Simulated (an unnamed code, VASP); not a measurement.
One calculation of BePtBr2, two programs

INCAR

```
SYSTEM = BePtBr2
PREC = Accurate
ENCUT = 600
EDIFF = 1E-6
ISMEAR = 0
SIGMA = 0.1
LREAL = .False.
LASPH = .True.
NELM = 100
ALGO = Normal
ISIF = 3
LWAVE = .False.
LCHARG = .False.
GGA = PE
IBRION = 2
NSW = 100
EDIFFG = -0.01
```

The input KPOINTS:

```
Automatic mesh
0
Gamma
  18 18 6
  0 0 0
```

The input POSCAR:

```
BePtBr2
1.0
    3.2433129692      0.0000000000      0.0000000000
   -1.6216564846      2.8087914237      0.0000000000
    0.0000000000      0.0000000000      8.9225509674
Be Pt Br
1 1 2
Direct
    0.0000000000      0.0000000000      0.5000000000
    0.0000000000      0.0000000000      0.0000000000
    0.3333333333      0.6666666667      0.6588521364
    0.6666666667      0.3333333333      0.3411478636
```

Input for the unnamed code:

```yaml
crystal:
  lattice:
    - [3.2433129692, 0.0, 0.0]
    - [-1.6216564846, 2.8087914237, 0.0]
    - [0.0, 0.0, 8.9225509674]
  atoms:
    - { symbol: Be, position: [0.0, 0.0, 0.5] }
    - { symbol: Pt, position: [0.0, 0.0, 0.0] }
    - { symbol: Br, position: [0.3333333333, 0.6666666667, 0.6588521364] }
    - { symbol: Br, position: [0.6666666667, 0.3333333333, 0.3411478636] }
basis:
  ecutwfc: 420
kpoints:
  mp_grid: { grid: [18, 18, 6] }
hamiltonian:
  xc: pbe
scf:
  occupations: { method: gaussian, width: 0.1 }
output:
  forces: true
  stress: true
  eigenvalues: true
  write_density: true
  write_potential: true
  elf: true
  volumetric_format: npy
relax:
  adjacent_minimum: "off"
  f_tol: 0.01
  max_steps: 80
  cell: { stress_tol: 0.05 }
```

Alike in both runs: task relaxation of cell and atoms; functional PBE; k mesh 18 × 18 × 6; occupations gaussian, width 0.1 eV; no spin polarisation.

|  | VASP | unnamed code |
| --- | --- | --- |
| version | VASP 6.6.1 | unnamed code |
| potentials or method | VASP PAW PBE potentials, release 64 (Be, Pt, Br), cutoff 600 eV | scalar-relativistic, plane waves, PAW |
| valence electrons in the cell | 26 | 34 |

VASP gave:

* gap on the k mesh at the Fermi level, each at its own relaxed structure (eV): none
* relaxed volume (Å³/atom): 23.99
* relaxed cell length with the largest relative difference (Å): 10.780

Question: What did the unnamed code give for the same quantities?

Answer: gap on the k mesh at the Fermi level, each at its own relaxed structure (eV): none; relaxed volume (Å³/atom): 23.67; relaxed cell length with the largest relative difference (Å): 10.661.

A gap of «none» marks a metal or a gap that the smearing closes. VASP's potentials hold 26 valence electrons a cell and the unnamed code's 34, so a difference there can come from the potentials and not from the codes.

Neither program's run includes spin-orbit coupling. Noted on VASP's run: the volume moved by over 15 %.

Run times:

- unnamed code: 287 s of wall time on 1 thread of an Arm Neoverse V2, started by `dft run input.yaml --threads 1 --pin off --max-ram 2048MiB --backend cpu --events-out ev --progress --plain --runs-dir out`.

Each run was timed once on a host shared with other jobs, which can slow it. The unnamed code's time covers its whole relaxation, of 14 steps. The unnamed code was a development build. These times show the scale of the cost.
